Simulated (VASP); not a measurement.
Crystal: YN.

```
CELL_PARAMETERS angstrom
0.00000 2.52837 2.52837
2.52837 0.00000 2.52837
2.52837 2.52837 0.00000
ATOMIC_POSITIONS crystal
Y 0.00000 0.00000 0.00000
N 0.25000 0.25000 0.25000
```

This cell differs from its parent crystal: strain -4.0%.

Program: VASP 6.6.1. Alike in all runs: task single point; potentials or basis VASP PAW PBE potentials, release 64 (Y_sv, N); no spin polarisation; cell as given. Hardware: 1 thread of Intel(R) Xeon(R) 6975P-C (Granite Rapids) (shared host).

Problem. Order these runs on this cell by their wall time, lowest first.
A. level PBE; k mesh 4 × 4 × 4; cutoff (eV) 600; smearing gaussian 0.01 eV
B. level PBE; k mesh 8 × 8 × 8; cutoff (eV) 600; smearing fermi-dirac 0.02 eV
C. level r2SCAN; k mesh 8 × 8 × 8; cutoff (eV) 660; smearing gaussian 0.01 eV

Solution. A (5.1 s), B (12 s), C (44 s).

Caveats: some runs use coarse meshes.
